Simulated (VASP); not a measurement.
Crystal: BaZrO3.

```xyz
5
Lattice="4.2124 0.0000 0.0000 0.0000 4.2124 0.0000 0.0000 0.0000 4.2124" Properties=species:S:1:pos:R:3 pbc="T T T"
Ba    0.0000    0.0000    0.0000
Zr    2.1062    2.1062    2.1062
O     2.1062    2.1062    0.0000
O     2.1062    0.0000    2.1062
O     0.0000    2.1062    2.1062
```

| Item | Value |
| --- | --- |
| Program | VASP 6.6.1 |
| Task | relaxation of cell and atoms |
| Functional | LDA |
| Potentials or basis | VASP PAW LDA potentials, release 64 (Ba_sv, Zr_sv, O) |
| Cutoff | 600 eV |
| k mesh | 6 × 6 × 6 |
| Occupations | gaussian, width 0.02 eV |
| Spin | no spin polarisation |

At the start: pressure -6.3 GPa; volume 14.95 Å³/atom.

Problem. Where does the relaxation end?

Solution. Over 6 steps the energy falls by 11.7 meV/atom and the volume is 14.37 Å³/atom (-3.8 %); space group Pm-3m (No. 221, to 0.1 Å) before and after.

The path:
| step | energy change (eV) | largest force (eV/Å) | pressure (GPa) | volume (Å³) |
| --- | --- | --- | --- | --- |
| 1 | 0.0000 | 0.0000 | -6.28 | 74.75 |
| 2 | 0.0309 | 0.0000 | 9.07 | 68.58 |
| 3 | -0.0583 | 0.0000 | -0.08 | 71.90 |
| 4 | -0.0583 | 0.0000 | 0.06 | 71.84 |
| 5 | -0.0583 | 0.0000 | -0.06 | 71.89 |
| 6 | -0.0583 | 0.0000 | 0.00 | 71.87 |

Final structure:
```yaml
crystal:
  lattice:
    - [4.15766, 0.00000, 0.00000]
    - [0.00000, 4.15766, 0.00000]
    - [0.00000, 0.00000, 4.15766]
  atoms:
    - { symbol: Ba, position: [0.00000, 0.00000, 0.00000] }
    - { symbol: Zr, position: [0.50000, 0.50000, 0.50000] }
    - { symbol: O, position: [0.50000, 0.50000, 0.00000] }
    - { symbol: O, position: [0.50000, 0.00000, 0.50000] }
    - { symbol: O, position: [0.00000, 0.50000, 0.50000] }
```

Run time: the LDA cell relaxation behind this (5 atoms in its input) needed 3.7 min on one MPI rank of Intel Xeon 8481C. The command was `mpirun -np 1 vasp_std > vasp.out`. The host was shared with other jobs.
